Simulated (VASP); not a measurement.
# WSe2 in VASP: single point with PBE+D3(BJ)

Aim: the single point of WSe2 with PBE+D3(BJ).

Everything below comes from runs of VASP 6.6.1. Logs are shortened: lines on timing, memory, paths and dates and some standing lists are left out, and cuts for length are marked.

### 1 The cell of the first run

The cell holds a slab with vacuum, 6 atoms: a = 3.285 Å, b = 3.285 Å, c = 24.239 Å, α = 90.00°, β = 90.00°, γ = 120.00°.

### 2 Single point, PBE+D3(BJ)

Input file INCAR:

```
SYSTEM = WSe2
  PREC = Accurate
  ENCUT = 520
  EDIFF = 1E-7
  ISMEAR = 0
  SIGMA = 0.05
  LREAL = .False.
  LASPH = .True.
  NELM = 100
  ALGO = Normal
  ISIF = 2
  LWAVE = .False.
  LCHARG = .False.
  LDIPOL = .True.
  IDIPOL = 3
  DIPOL = 0.5 0.5 0.398
  GGA = PE
  IVDW = 12
  NBANDS = 35
```

Input file KPOINTS:

```
Automatic mesh
0
Gamma
  9 9 1
  0 0 0
```

Input file POSCAR:

```
WSe2
1.0
    3.2854928007      0.0000000000      0.0000000000
   -1.6427464003      2.8453202293      0.0000000000
    0.0000000000      0.0000000000     24.2386464730
Se W
4 2
Direct
    0.3333333333      0.6666666667      0.1856539310
    0.3333333333      0.6666666667      0.3246601763
    0.3333333333      0.6666666667      0.4715330639
    0.3333333333      0.6666666667      0.6105393092
    0.6666666667      0.3333333333      0.2551570536
    0.6666666667      0.3333333333      0.5410361865
```

Potentials or basis: VASP PAW PBE potentials, release 64 (Se, W_sv).

Launch:

```sh
$ cat potpaw_PBE.64/Se/POTCAR potpaw_PBE.64/W_sv/POTCAR > POTCAR
$ mpirun -np 1 vasp_std > vasp.out
```

OUTCAR:

```text
SYSTEM = WSe2
   PREC = Accurate
   ENCUT = 520
   EDIFF = 1E-7
   ISMEAR = 0
   LREAL = .False.
   LASPH = .True.
   NELM = 100
   ISIF = 2
   GGA = PE
   IVDW = 12
 IVDW          = 12

 ion  position               nearest neighbor table
   1  0.333  0.667  0.186-   5 2.54   5 2.54   5 2.54
   2  0.333  0.667  0.325-   5 2.54   5 2.54   5 2.54
   3  0.333  0.667  0.472-   6 2.54   6 2.54   6 2.54
   4  0.333  0.667  0.611-   6 2.54   6 2.54   6 2.54
   5  0.667  0.333  0.255-   1 2.54   1 2.54   1 2.54   2 2.54   2 2.54   2 2.54
   6  0.667  0.333  0.541-   3 2.54   3 2.54   3 2.54   4 2.54   4 2.54   4 2.54

  LATTYP: Found a hexagonal cell.
 ALAT       =     3.2854928007
 C/A-ratio  =     7.3774766659

  Lattice vectors:

 A1 = (   3.2854928007,   0.0000000000,   0.0000000000)
 A2 = (  -1.6427464003,   2.8453202293,   0.0000000000)
 A3 = (   0.0000000000,   0.0000000000,  24.2386464730)

Analysis of symmetry for initial positions (statically):
=====================================================================
 Subroutine PRICEL returns:
 Original cell was already a primitive cell.

 Routine SETGRP: Setting up the symmetry group for a
 hexagonal supercell.

 Subroutine GETGRP returns: Found 12 space group operations
 (whereof  6 operations were pure point group operations)
 out of a pool of 24 trial point group operations.

The static configuration has the point symmetry C_3v.
 The point group associated with its full space group is D_3h.

Analysis of symmetry for dynamics (positions and initial velocities):
=====================================================================
 Subroutine PRICEL returns:
 Original cell was already a primitive cell.

 Routine SETGRP: Setting up the symmetry group for a
 hexagonal supercell.

 Subroutine GETGRP returns: Found 12 space group operations
 (whereof  6 operations were pure point group operations)
 out of a pool of 24 trial point group operations.

The dynamic configuration has the point symmetry C_3v.
 The point group associated with its full space group is D_3h.

 Subroutine INISYM returns: Found 12 space group operations
 (whereof  6 operations are pure point group operations),
 and found     1 'primitive' translations

----------------------------------------------------------------------------------------

                                     Primitive cell

  volume of cell :     226.5896

  direct lattice vectors                    reciprocal lattice vectors
     3.285492801  0.000000000  0.000000000     0.304368343  0.175727145  0.000000000
[... 92 lines left out ...]
   NELECT =      52.0000    total number of electrons
   NUPDOWN=      -1.0000    fix difference up-down
   EMIN   =  10.00;   EMAX   =-10.00  energy-range for DOS
   EFERMI =   0.00;   METHOD = LEGACY
   ISMEAR =     0;   SIGMA  =   0.05  broadening in eV -4-tet -1-fermi 0-gaus
   EFERMI_NEDOS =   21; number of points for ismear=-14 and -15
   IALGO  =     38    algorithm
   IMIX   =      4    mixing-type and parameters
     AMIX     =   0.40;   BMIX     =  1.00
     AMIX_MAG =   1.60;   BMIX_MAG =  1.00
  volume/ion in A,a.u.               =      37.76       254.85
  Fermi-wavevector in a.u.,A,eV,Ry     =   1.002296  1.894065 13.668372  1.004597
  Thomas-Fermi vector in A             =   2.134774
   LORBIT       =      0    0 simple, 1 ext, 2 COOP (PROOUT), +10 PAW based schemes
   GGA     = PE    functional components
   LHFCALC =     F    Hartree Fock is set to
   AEXX    =    0.0000 exact exchange contribution
   IVDW    =    12    specifies the selected vdW correction
   LEPSILON=     F    determine dielectric tensor
   LRPA    =     F    only Hartree local field effects (RPA)
 non-spin polarized calculation
 Gauss-broadening in eV      SIGMA  =   0.05
  energy-cutoff  :      520.00
  volume of cell :      226.59
 maximum number of plane-waves:      6144
   NGX = 13   NGY = 13   NGZ = 91

 dipolmoment           0.000000      0.000000     -0.000000 electrons x Angstroem

 number of electron      51.9999989 magnetization

 dipolmoment           0.000000      0.000000      0.000001 electrons x Angstroem

 Free energy of the ion-electron system (eV)
  ---------------------------------------------------
  ext. energy  EPLUGINS =         0.00000000
  ---------------------------------------------------
  free energy    TOTEN  =       -43.15704841 eV

  energy without entropy =      -43.15704841  energy(sigma->0) =      -43.15704841

 E-fermi :   1.2115     XC(G=0):  -6.2594

 val. band max:        0.8924511756   @ k =   0.3333   0.3333   0.0000
 cond. band min:       2.4069703138   @ k =   0.2222   0.1111   0.0000
 fundamental gap:      1.5145191382
 Fermi energy:         1.2115485429

 k-point     1 :       0.0000    0.0000    0.0000
  band No.  band energies     occupation
      1     -73.1749      2.00000
      2     -73.1748      2.00000
      3     -37.4221      2.00000
      4     -37.4221      2.00000
      5     -37.2858      2.00000
      6     -37.2858      2.00000
[... 445 lines left out ...]
     34       6.0817      0.00000
     35       6.1615      0.00000

------------------------ aborting loop because EDIFF is reached ----------------------------------------

 vacuum level on the upper side and lower side of the slab       (xc-potential included)        -0.088        -0.089

 Edisp (eV)   -2.31053

 E8    (eV) :    -1.0617

  FORCE on cell =-STRESS in cart. coord.  units (eV):
  Direction    XX          YY          ZZ          XY          YZ          ZX
  --------------------------------------------------------------------------------------
  -------------------------------------------------------------------------------------
  Total       0.00104     0.00104     0.37720     0.00000     0.00000     0.00000
  in kB       0.00735     0.00735     2.66709     0.00000     0.00000     0.00000
  external pressure =        0.89 kB  Pullay stress =        0.00 kB

 VOLUME and BASIS-vectors are now :
 -----------------------------------------------------------------------------
  energy-cutoff  :      520.00
  volume of cell :      226.59
      direct lattice vectors                 reciprocal lattice vectors
     3.285492801  0.000000000  0.000000000     0.304368343  0.175727145  0.000000000
    -1.642746400  2.845320229  0.000000000     0.000000000  0.351454290  0.000000000
     0.000000000  0.000000000 24.238646473     0.000000000  0.000000000  0.041256429

 POSITION                                       TOTAL-FORCE (eV/Angst)
 -----------------------------------------------------------------------------------
     -0.00000      1.89688      4.50000         0.000000      0.000000     -0.041479
     -0.00000      1.89688      7.86932        -0.000000      0.000000     -0.013656
     -0.00000      1.89688     11.42932        -0.000000      0.000000      0.013656
     -0.00000      1.89688     14.79865         0.000000      0.000000      0.041479
      1.64275      0.94844      6.18466        -0.000000     -0.000000      0.007108
      1.64275      0.94844     13.11398         0.000000     -0.000000     -0.007108
 -----------------------------------------------------------------------------------
    total drift:                               -0.000001      0.000000      0.000170

  FREE ENERGIE OF THE ION-ELECTRON SYSTEM (eV)
  ---------------------------------------------------
  free  energy   TOTEN  =       -45.4675766233 eV

  energy  without entropy=      -45.4675766233  energy(sigma->0) =      -45.46757662

 vacuum level on the upper side and lower side of the slab         5.861         5.861
```

stdout:

```text
POSCAR found type information on POSCAR SeW
 POSCAR found :  2 types and       6 ions
 scaLAPACK will be used
 LDA part: xc-table for (Slater+PW92), standard interpolation
 POSCAR, INCAR and KPOINTS ok, starting setup
 FFT: planning ... GRIDC
 FFT: planning ... GRID_SOFT
 FFT: planning ... GRID
 WAVECAR not read
 entering main loop
```

Run time: 2 min. Hardware: 1 thread of AMD EPYC 7R13 (Zen 3), shared host; peak memory 0.32 GiB.

What came out:

```yaml
Free_energy: -45.4676 eV
Largest_force: 0.041 eV/Å
Band_gap_on_the_k_mesh: 1.51 eV (least direct gap 1.64 eV)
Dispersion_energy_per_atom: -0.385 eV
```

Forces on the atoms (eV/Å):
```
Se   0.000  0.000 -0.041
Se   0.000  0.000 -0.014
Se   0.000  0.000  0.014
Se   0.000  0.000  0.041
W    0.000  0.000  0.007
W    0.000  0.000 -0.007
```

Levels at points of the mesh, in eV from the valence-band top:
```
           k point  band 23  band 24  band 25  band 26  band 27  band 28  band 29  band 30
(0.00, 0.00, 0.00)    -1.19    -1.19    -0.62    -0.10     2.92     2.92     2.98     2.98
```

Caveat: spin-orbit coupling is left out, which moves the levels of the heavy elements.
